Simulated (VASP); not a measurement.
Write the native input for VASP 6.6.1 that does the following.

```
Task                   : single point
Functional             : PBE
Potentials or basis    : VASP PAW PBE potentials, release 64 (Be)
Cutoff                 : 520 eV
k mesh                 : 19 × 19 × 19
Occupations            : fermi-dirac, width 0.0612256 eV
Spin                   : no spin polarisation
Dipole correction      : no
Further INCAR settings : ALGO = Normal; EDIFF = 1e-06; NBANDS = 9
```

The structure of Be lies in POSCAR:

```
Be
1.0
    0.0000000000      2.4971100098      2.4971100098
    2.4971100098      0.0000000000      2.4971100098
    2.4971100098      2.4971100098      0.0000000000
Be
2
Direct
    0.0000000000      0.0000000000      0.0000000000
    0.2500000000      0.2500000000      0.2500000000
```

This isn't the form of Be at room conditions, which is hcp.

The input as run:

INCAR

```
PREC = Accurate
ENCUT = 520
EDIFF = 1E-6
ISMEAR = -1
SIGMA = 0.06122561905347299
LREAL = False
LASPH = True
NELM = 100
ALGO = Normal
ISIF = 2
LWAVE = False
LCHARG = False
GGA = PE
NBANDS = 9
```

KPOINTS

```
regular mesh
0
Gamma
  19 19 19
```

Potentials or basis: VASP PAW PBE potentials, release 64 (Be).

Command:

```console
$ cat potpaw_PBE.64/Be/POTCAR > POTCAR
$ mpirun -np 1 vasp_std > vasp.out
```

It gave:

- Pressure: -2.3 GPa
- Band gap on the k mesh: zero (bands 2 and 3 overlap by 5.92 eV)

Wall time 37 s on 1 thread of Intel(R) Xeon(R) Platinum 8259CL CPU @ 2.50GHz (Skylake/Cascade Lake) (shared host), peak memory 0.18 GiB.
